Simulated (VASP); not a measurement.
Input of a VASP 6.6.1 run:

Contents of INCAR:

```
ALGO = Normal
EDIFF = 1E-6
ENCUT = 520
GGA = CA
ISIF = 2
ISMEAR = 1
LASPH = True
LCHARG = False
LREAL = False
LWAVE = False
NBANDS = 24
NELM = 100
PREC = Accurate
SIGMA = 0.1
```

Contents of KPOINTS:

```
k-points
0
Gamma
  9 8 3
```

The input POSCAR:

```
ZnCu2
1.0
    2.6320600000     -0.0193700000      0.0619800000
   -1.3328100000      2.3097100000     -0.0212900000
    0.1509500000      0.0272700000      6.5212800000
Zn Cu
1 2
Direct
    0.9553100000      0.9979800000      0.0302200000
    0.3674487904      0.7276894667      0.6782428465
    0.6582300000      0.3259900000      0.3368000000
```

Potentials or basis: VASP PAW LDA potentials, release 64 (Zn, Cu).

Run with:

```sh
$ cat potpaw_LDA.64/Zn/POTCAR potpaw_LDA.64/Cu/POTCAR > POTCAR
$ mpirun -np 1 vasp_std > vasp.out
```

What does it give for the pressure?

-13.2 GPa.

What does it give for the largest force?

0.899 eV/Å.

Predict the band gap on the k mesh.

zero (bands 17 and 18 overlap by 3.90 eV).

Forces in eV/Å, atoms in the order of the input:
```
Zn   0.196 -0.019 -0.750
Cu  -0.026 -0.076 -0.127
Cu  -0.171  0.095  0.878
```

Caveat: the cell stands under tension.

The LDA single point behind this (3 atoms in its input) took 3 min of wall time on one MPI rank of Intel Xeon 8259CL. The host was shared with other jobs.
